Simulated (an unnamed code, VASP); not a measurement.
# Two plane-wave programs on CsCl

```xyz
2
Lattice="0.0000 3.5725 3.5725 3.7373 -0.0778 3.6504 3.7220 3.6351 -0.0626" Properties=species:S:1:pos:R:3 pbc="T T T"
Cs    0.0249   -0.0414    0.0414
Cl    3.7047    3.6063    3.5388
```

Alike in both runs: task single point; functional PBE; k mesh 6 × 6 × 6; occupations gaussian, width 0.02 eV; no spin polarisation.

```csv
,VASP,unnamed code
version,VASP 6.6.1,unnamed code
potentials or method,"VASP PAW PBE potentials, release 64 (Cs_sv, Cl)","scalar-relativistic, plane waves, PAW"
plane-wave cutoff (eV),500,420
valence electrons in the cell,16,16
```

|  | VASP | unnamed code | unnamed code less VASP |
| --- | --- | --- | --- |
| gap on the k mesh at the Fermi level (eV) | 4.50 | 4.51 | +0.008 |
| least direct gap on the mesh (eV) | 4.50 | 4.51 | +0.008 |
| pressure (GPa) | -1.0 | -1.0 | +0.01 |
| traceless stress, the component that is largest in VASP (GPa) | 0.18 | 0.18 | 0.000 |
| rms of the force components (eV/Å) | 0.032 | 0.031 | -0.0010 |

Atom by atom the forces differ by 0.001 eV/Å (rms over components). With one functional, cell and mesh, what is left measures potentials, basis and numerics.

Spin-orbit coupling is off throughout.

Time and hardware:

|  | VASP | unnamed code |
| --- | --- | --- |
| wall time | not given | 20 s |
| run on | 1 core | 1 thread |
| processor | Intel Xeon 8259CL | not recorded |
| launch command | `mpirun -np 1 vasp_std > vasp.out` | `dft run input.yaml --threads 1 --pin off --max-ram 1331MiB --backend cpu --events-out ev --progress --plain --runs-dir out` |

Each run was timed once on a host shared with other jobs, which can slow it. A run may also have computed things that aren't shown. The unnamed code was a development build.
